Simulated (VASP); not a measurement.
# Dy3Br (Cmmm) in VASP: further runs

Runs on Dy3Br. Level: PBE. Tasks: single point, relaxation of cell and atoms.

All numbers are computed with VASP 6.6.1; they aren't measurements. Logs are shortened: lines on timing, memory, paths and dates and some standing lists are left out, and cuts for length are marked.

## 1. The cell of the first run

The structure is orthorhombic, space group Cmmm (No. 65). The conventional cell has a = 3.829 Å, b = 5.362 Å, c = 10.957 Å, α = 90.00°, β = 90.00°, γ = 90.00°. Within 4.3 Å of Dy (site symmetry mm2) lie 10 Dy at 3.29 to 3.83 Å and 4 Br at 3.37 to 3.86 Å. Within 4.3 Å of Dy (site symmetry mmm) lie 14 Dy at 3.29 to 3.83 Å. Within 4.3 Å of Br (site symmetry mmm) lie 6 Br at 3.29 to 3.83 Å and 8 Dy at 3.37 to 3.86 Å.

The cell was built from a structure type or drawn by symmetry, and may not be a known phase.

## 2. Single point, PBE

File INCAR:

```
SYSTEM = Dy3Br
ALGO = Normal ; EDIFF = 1E-6
ENCUT = 500 ; GGA = PE
GGA_COMPAT = .FALSE. ; ISIF = 2
ISMEAR = 0 ; LASPH = .TRUE.
LCHARG = .TRUE. ; LELF = .TRUE.
LMAXMIX = 6 ; LREAL = .FALSE.
LVHAR = .TRUE. ; LWAVE = .FALSE.
NBANDS = 25 ; NELM = 200
PREC = Accurate ; SIGMA = 0.1
```

File KPOINTS:

```
k-points
0
G
  6 6 2
  0 0 0
```

File POSCAR:

```
Dy3Br
1.0
    1.9144766100     -2.6810903000      0.0000000000
    1.9144766100      2.6810903000      0.0000000000
    0.0000000000      0.0000000000     10.9568589600
Dy Br
3 1
Direct
    0.5000000000      0.5000000000      0.7467060100
    0.0000000000      0.0000000000      0.5000000000
    0.5000000000      0.5000000000      0.2532939900
    0.0000000000      0.0000000000      0.0000000000
```

Potentials or basis: VASP PAW PBE potentials, release 64 (Dy_3, Br), 4f in core.

Command:

```console
> cat potpaw_PBE.64/Dy_3/POTCAR potpaw_PBE.64/Br/POTCAR > POTCAR
> mpirun -np 1 vasp_std > vasp.out
```

OUTCAR:

```text
SYSTEM = Dy3Br
   EDIFF = 1E-6
   ENCUT = 500
   GGA = PE
   ISIF = 2
   ISMEAR = 0
   LASPH = .TRUE.
   LREAL = .FALSE.
   NELM = 200
   PREC = Accurate

 ion  position               nearest neighbor table
   1  0.500  0.500  0.747-   2 3.31   2 3.31   2 3.81   2 3.81
   2  0.000  0.000  0.500-   1 3.31   3 3.31   1 3.31   3 3.31   1 3.81   3 3.81   1 3.81   3 3.81

   3  0.500  0.500  0.253-   2 3.31   2 3.31   2 3.81   2 3.81
   4  0.000  0.000  0.000-

  LATTYP: Found a base centered orthorhombic cell.
 ALAT       =     3.8289532200
 B/A-ratio  =     1.4004299065
 C/A-ratio  =     2.8615807847

  Lattice vectors:

 A1 = (   1.9144766100,  -2.6810903000,   0.0000000000)
 A2 = (   1.9144766100,   2.6810903000,   0.0000000000)
 A3 = (   0.0000000000,   0.0000000000,  10.9568589600)

Analysis of symmetry for initial positions (statically):
=====================================================================
 Subroutine PRICEL returns:
 Original cell was already a primitive cell.

 Routine SETGRP: Setting up the symmetry group for a
 base centered orthorhombic supercell.

 Subroutine GETGRP returns: Found  8 space group operations
 (whereof  8 operations were pure point group operations)
 out of a pool of  8 trial point group operations.

The static configuration has the point symmetry D_2h.

Analysis of symmetry for dynamics (positions and initial velocities):
=====================================================================
 Subroutine PRICEL returns:
 Original cell was already a primitive cell.

 Routine SETGRP: Setting up the symmetry group for a
 base centered orthorhombic supercell.

 Subroutine GETGRP returns: Found  8 space group operations
 (whereof  8 operations were pure point group operations)
 out of a pool of  8 trial point group operations.

The dynamic configuration has the point symmetry D_2h.

 Subroutine INISYM returns: Found  8 space group operations
 (whereof  8 operations are pure point group operations),
 and found     1 'primitive' translations

----------------------------------------------------------------------------------------

                                     Primitive cell

  volume of cell :     112.4806

  direct lattice vectors                    reciprocal lattice vectors
     1.914476610 -2.681090300  0.000000000     0.261167986 -0.186491294  0.000000000
     1.914476610  2.681090300  0.000000000     0.261167986  0.186491294  0.000000000
     0.000000000  0.000000000 10.956858960     0.000000000  0.000000000  0.091267032

  length of vectors
     3.294459878  3.294459878 10.956858960     0.320916998  0.320916998  0.091267032

  position of ions in fractional coordinates (direct lattice)
     0.500000000  0.500000000  0.746706010
     0.000000000  0.000000000  0.500000000
     0.500000000  0.500000000  0.253293990
     0.000000000  0.000000000  0.000000000

  ion indices of the primitive-cell ions
   primitive index   ion index
                 1           1
                 2           2
                 3           3
                 4           4

----------------------------------------------------------------------------------------

 KPOINTS: k-points

Automatic generation of k-mesh.
 Grid dimensions read from file:
 generate k-points for:    6    6    2

 Generating k-lattice:

  Cartesian coordinates                     Fractional coordinates (reciprocal lattice)
     0.043527998 -0.031081882  0.000000000     0.166666667 -0.000000000  0.000000000
     0.043527998  0.031081882  0.000000000    -0.000000000  0.166666667  0.000000000
     0.000000000  0.000000000  0.045633516     0.000000000  0.000000000  0.500000000

  Length of vectors
     0.053486166  0.053486166  0.045633516

  Shift w.r.t. Gamma in fractional coordinates (k-lattice)
     0.000000000  0.000000000  0.000000000

 Subroutine IBZKPT returns following result:
 ===========================================

 Found     26 irreducible k-points:

 Following reciprocal coordinates:
            Coordinates               Weight
  0.000000  0.000000  0.000000      1.000000
  0.166667 -0.000000  0.000000      4.000000
  0.333333  0.000000  0.000000      4.000000
  0.500000 -0.000000  0.000000      2.000000
  0.166667  0.166667  0.000000      2.000000
  0.333333  0.166667  0.000000      4.000000
[... 16 lines left out ...]
  0.333333  0.333333  0.500000      2.000000
  0.500000  0.333333  0.500000      4.000000
 [... further k-points ...]
   k-points           NKPTS =     26   k-points in BZ     NKDIM =     26   number of bands    NBANDS=     25
   number of dos      NEDOS =    301   number of ions     NIONS =      4
   total plane-waves  NPLWV =  46080
   dimension x,y,z NGX =    24 NGY =   24 NGZ =   80
   dimension x,y,z NGXF=    48 NGYF=   48 NGZF=  160
   ions per type =               3   1
   NGX,Y,Z   is equivalent  to a cutoff of  12.11, 12.11, 12.14 a.u.
   NGXF,Y,Z  is equivalent  to a cutoff of  24.22, 24.22, 24.28 a.u.
 SYSTEM =  Dy3Br
   PREC   = accura    normal or accurate (medium, high low for compatibility)
   ISTART =      0    job   : 0-new  1-cont  2-samecut
   ICHARG =      2    charge: 1-file 2-atom 10-const
   ISPIN  =      1    spin polarized calculation?
   LNONCOLLINEAR =      F non collinear calculations
   LSORBIT =      F    spin-orbit coupling
   LASPH  =      T    aspherical Exc in radial PAW
   ENCUT  =  500.0 eV  36.75 Ry    6.06 a.u.   6.01  6.01 19.98*2*pi/ulx,y,z
   NELM   =    200;   NELMIN=  2; NELMDL= -5     # of ELM steps
   EDIFF  = 0.1E-05   stopping-criterion for ELM
   LREAL  =      F    real-space projection
   EDIFFG = 0.1E-04   stopping-criterion for IOM
   NSW    =      0    number of steps for IOM
   IBRION =     -1    ionic relax: 0-MD 1-quasi-New 2-CG
   NFREE  =      0    steps in history (QN), initial steepest desc. (CG)
   ISIF   =      2    stress and relaxation
   ISYM   =      2    0-nonsym 1-usesym 2-fastsym
   POTIM  = 0.5000    time-step for ionic-motion
   TEBEG  =    0.0;   TEEND  =   0.0 temperature during run
   PSTRESS=    0.0 pullay stress
   NELECT =      34.0000    total number of electrons
   NUPDOWN=      -1.0000    fix difference up-down
   EMIN   =  10.00;   EMAX   =-10.00  energy-range for DOS
   EFERMI =   0.00;   METHOD = LEGACY
   ISMEAR =     0;   SIGMA  =   0.10  broadening in eV -4-tet -1-fermi 0-gaus
   EFERMI_NEDOS =   21; number of points for ismear=-14 and -15
   IALGO  =     38    algorithm
   IMIX   =      4    mixing-type and parameters
     AMIX     =   0.40;   BMIX     =  1.00
     AMIX_MAG =   1.60;   BMIX_MAG =  1.00
  volume/ion in A,a.u.               =      28.12       189.76
  Fermi-wavevector in a.u.,A,eV,Ry     =   1.098690  2.076224 16.423869  1.207120
  Thomas-Fermi vector in A             =   2.235072
   LORBIT       =      0    0 simple, 1 ext, 2 COOP (PROOUT), +10 PAW based schemes
   GGA     = PE    functional components
   LHFCALC =     F    Hartree Fock is set to
   AEXX    =    0.0000 exact exchange contribution
   IVDW    =     0    specifies the selected vdW correction
   LEPSILON=     F    determine dielectric tensor
   LRPA    =     F    only Hartree local field effects (RPA)
 non-spin polarized calculation
 Gauss-broadening in eV      SIGMA  =   0.10
  energy-cutoff  :      500.00
  volume of cell :      112.48
 maximum number of plane-waves:      2880
   NGX = 13   NGY = 13   NGZ = 39

 number of electron      34.0000006 magnetization

 Free energy of the ion-electron system (eV)
  ---------------------------------------------------
  ext. energy  EPLUGINS =         0.00000000
  ---------------------------------------------------
  free energy    TOTEN  =       -16.12583211 eV

  energy without entropy =      -16.08651674  energy(sigma->0) =      -16.10617443

 E-fermi :   3.8986     XC(G=0):  -9.9776

 val. band max:        3.8973711739   @ k =   0.0000   0.0000   0.5000
 cond. band min:       3.9126692734   @ k =   0.5000  -0.0000   0.5000
 fundamental gap:      0.0152980995
 Fermi energy:         3.8985854395

 k-point     1 :       0.0000    0.0000    0.0000
  band No.  band energies     occupation
      1     -20.0273      2.00000
      2     -19.8918      2.00000
      3     -19.4617      2.00000
      4     -19.4429      2.00000
      5     -19.2967      2.00000
      6     -19.2966      2.00000
[... 17 lines left out ...]
     24       7.6324      0.00000
     25       7.6368      0.00000

 k-point     2 :       0.1667   -0.0000    0.0000
  band No.  band energies     occupation
      1     -19.9778      2.00000
      2     -19.8839      2.00000
      3     -19.6069      2.00000
      4     -19.5949      2.00000
      5     -19.3591      2.00000
      6     -19.3565      2.00000
[... 17 lines left out ...]
     24       7.3283      0.00000
     25       7.7603      0.00000

 k-point     3 :       0.3333    0.0000    0.0000
  band No.  band energies     occupation
      1     -19.9965      2.00000
      2     -19.9456      2.00000
      3     -19.8898      2.00000
      4     -19.8386      2.00000
      5     -19.4018      2.00000
      6     -19.3867      2.00000
[... 17 lines left out ...]
     24       7.6452      0.00000
     25       7.7880      0.00000

 k-point     4 :       0.5000   -0.0000    0.0000
  band No.  band energies     occupation
      1     -20.1604      2.00000
      2     -20.1156      2.00000
      3     -19.9241      2.00000
      4     -19.7854      2.00000
      5     -19.4225      2.00000
      6     -19.4057      2.00000
[... 17 lines left out ...]
     24       7.7555      0.00000
     25       8.1955      0.00000

 k-point     5 :       0.1667    0.1667    0.0000
  band No.  band energies     occupation
      1     -19.9050      2.00000
      2     -19.8889      2.00000
      3     -19.7214      2.00000
      4     -19.6759      2.00000
      5     -19.5093      2.00000
      6     -19.5074      2.00000
[... 17 lines left out ...]
     24       6.9662      0.00000
     25       7.6843      0.00000

 k-point     6 :       0.3333    0.1667    0.0000
  band No.  band energies     occupation
      1     -19.9960      2.00000
      2     -19.9468      2.00000
      3     -19.8869      2.00000
      4     -19.7887      2.00000
      5     -19.5997      2.00000
      6     -19.5791      2.00000
[... 17 lines left out ...]
     24       7.2629      0.00000
     25       7.7114      0.00000
[... 393 lines left out ...]
 k-point    21 :      -0.3333    0.1667    0.5000
  band No.  band energies     occupation
      1     -19.9350      2.00000
      2     -19.8908      2.00000
      3     -19.8532      2.00000
      4     -19.8351      2.00000
      5     -19.5344      2.00000
      6     -19.5182      2.00000
[... 17 lines left out ...]
     24       6.7653      0.00000
     25       7.4617      0.00000

 k-point    22 :      -0.1667    0.1667    0.5000
  band No.  band energies     occupation
      1     -19.9734      2.00000
      2     -19.8498      2.00000
      3     -19.5551      2.00000
      4     -19.5349      2.00000
      5     -19.5301      2.00000
      6     -19.5241      2.00000
[... 17 lines left out ...]
     24       6.0568      0.00000
     25       6.0868      0.00000

 k-point    23 :       0.3333    0.3333    0.5000
  band No.  band energies     occupation
      1     -19.9438      2.00000
      2     -19.9329      2.00000
      3     -19.9025      2.00000
      4     -19.8672      2.00000
      5     -19.8124      2.00000
      6     -19.7574      2.00000
[... 17 lines left out ...]
     24       7.1605      0.00000
     25       7.4690      0.00000

 k-point    24 :       0.5000    0.3333    0.5000
  band No.  band energies     occupation
      1     -20.0832      2.00000
      2     -20.0764      2.00000
      3     -19.8149      2.00000
      4     -19.8137      2.00000
      5     -19.7631      2.00000
      6     -19.7540      2.00000
[... 17 lines left out ...]
     24       7.5136      0.00000
     25       7.7343      0.00000

 [... further k-points ...]
[... 5 lines left out ...]
  --------------------------------------------------------------------------------------
  -------------------------------------------------------------------------------------
  Total        3.4708689      7.6406748     -3.1334940      0.0000000      0.0000000      0.0000000
  in kB       49.4391751    108.8340339    -44.6335960      0.0000000      0.0000000      0.0000000
  external PRESSURE =      37.8798710 kB  Pullay stress =       0.0000000 kB

 VOLUME and BASIS-vectors are now :
 -----------------------------------------------------------------------------
  energy-cutoff  :      500.00
  volume of cell :      112.48
      direct lattice vectors                 reciprocal lattice vectors
     1.914476610 -2.681090300  0.000000000     0.261167986 -0.186491294  0.000000000
     1.914476610  2.681090300  0.000000000     0.261167986  0.186491294  0.000000000
     0.000000000  0.000000000 10.956858960     0.000000000  0.000000000  0.091267032

 POSITION                                       TOTAL-FORCE (eV/Angst)
 -----------------------------------------------------------------------------------
      1.91448      0.00000      8.18155        -0.000000      0.000000      1.079988
      0.00000      0.00000      5.47843         0.000000      0.000000      0.000000
      1.91448      0.00000      2.77531         0.000000      0.000000     -1.079988
      0.00000      0.00000      0.00000         0.000000     -0.000000      0.000000
 -----------------------------------------------------------------------------------
    total drift:                                0.000000     -0.000000     -0.000000

  FREE ENERGIE OF THE ION-ELECTRON SYSTEM (eV)
  ---------------------------------------------------
  free  energy   TOTEN  =       -16.1258321126 eV

  energy  without entropy=      -16.0865167375  energy(sigma->0) =      -16.10617443
```

It took 46 s on 1 thread of Intel Xeon Platinum 8488C (Sapphire Rapids), shared host; peak memory 0.23 GiB.

What came out:

* Free energy: -16.1258 eV
* Pressure: 3.8 GPa
* Largest force: 1.080 eV/Å
* Band gap on the k mesh: zero (bands 17 and 18 overlap by 1.15 eV)

Forces on the atoms (eV/Å):
```
Dy   0.000  0.000  1.080
Dy   0.000  0.000  0.000
Dy   0.000  0.000 -1.080
Br   0.000  0.000  0.000
```

Stress tensor (GPa, compression positive):
```
 4.94  0.00  0.00
 0.00 10.88  0.00
 0.00  0.00 -4.46
```

Caveat: the cell stands under pressure; spin-orbit coupling is left out, which moves the levels of the heavy elements; the 4f electrons are frozen in the core, so they carry no moment and show no levels; the run has no spin polarisation; forces of over 1 eV/Å act on the atoms, so gaps and moduli don't describe the material at rest. Spin polarisation is off, so any magnetic state and its effect on volume and gap are missing.

## 3. Single point, PBE

This run uses another cell than the first one, of 29.56 Å³/atom.

File INCAR:

```
SYSTEM = Dy3Br
ALGO     = Normal         ! electronic algorithm
EDIFF    = 1E-6           ! SCF threshold, eV
ENCUT    = 500            ! plane-wave cutoff, eV
GGA      = PE             ! functional
GGA_COMPAT= .False.      
ISIF     = 2              ! what is computed and relaxed
ISMEAR   = 0              ! smearing method
LASPH    = .True.         ! aspherical terms in the spheres
LCHARG   = .True.         ! write CHGCAR
LELF     = .True.         ! ELF
LMAXMIX  = 6              ! l up to which the mixer works
LREAL    = .False.        ! projectors in reciprocal space
LVHAR    = .True.       
LWAVE    = .False.        ! write WAVECAR
NBANDS   = 25             ! bands
NELM     = 200            ! most SCF steps
PREC     = Accurate       ! precision mode
SIGMA    = 0.1            ! smearing width, eV
```

File KPOINTS:

```
k-points
0
Gamma
  6 6 2
  0 0 0
```

File POSCAR:

```
Dy3Br
1.0
    1.9146641969     -2.9820466180      0.0000000000
    1.9146641969      2.9820466180      0.0000000000
    0.0000000000      0.0000000000     10.3530380497
Dy Br
3 1
Direct
    0.5000000000      0.5000000000      0.7674849846
    0.0000000000      0.0000000000      0.5000000000
    0.5000000000      0.5000000000      0.2325150154
    0.0000000000      0.0000000000      0.0000000000
```

Potentials or basis: VASP PAW PBE potentials, release 64 (Dy_3, Br), 4f in core.

Command:

```console
> cat potpaw_PBE.64/Dy_3/POTCAR potpaw_PBE.64/Br/POTCAR > POTCAR
> mpirun -np 1 vasp_std > vasp.out
```

It took 63 s on 1 thread of Intel Xeon Platinum 8488C (Sapphire Rapids), shared host; peak memory 0.27 GiB.

The run converged. Its results:

| Property | Result |
| --- | --- |
| Free energy | -16.9034 eV |
| Pressure | 0.1 GPa |
| Largest force | 0.030 eV/Å |
| Band gap on the k mesh | zero (bands 17 and 18 overlap by 1.36 eV) |

Forces in eV/Å, atoms in the order of the input:
```
Dy   0.000  0.000  0.030
Dy   0.000  0.000  0.000
Dy   0.000  0.000 -0.030
Br   0.000  0.000  0.000
```

Stress tensor (GPa, compression positive):
```
0.06 0.00 0.00
0.00 0.28 0.00
0.00 0.00 0.06
```

Levels at points of the mesh, in eV from the Fermi level:
```
           k point  band 14  band 15  band 16  band 17  band 18  band 19  band 20  band 21
(0.00, 0.00, 0.00)    -3.36    -2.48    -2.23     0.56     0.86     0.97     1.12     1.20
(0.50, 0.00, 0.00)    -2.08    -1.93    -1.11    -0.21     0.09     0.41     0.72     1.05
(0.50, 0.50, 0.00)    -1.96    -1.56    -1.47    -0.30    -0.26     0.39     0.57     1.39
(0.00, 0.00, 0.50)    -3.42    -3.36    -1.83     0.42     0.63     0.86     1.20     1.77
(0.50, 0.00, 0.50)    -1.88    -1.74    -1.58     0.07     0.10     0.14     0.41     1.36
(0.50, 0.50, 0.50)    -1.65    -1.32    -1.30    -0.89    -0.75     0.81     0.83     1.02
```

Caveat: spin-orbit coupling is left out, which moves the levels of the heavy elements; the 4f electrons are frozen in the core, so they carry no moment and show no levels; the run has no spin polarisation. Spin polarisation is off, so any magnetic state and its effect on volume and gap are missing.

[end of part 1 of 2]
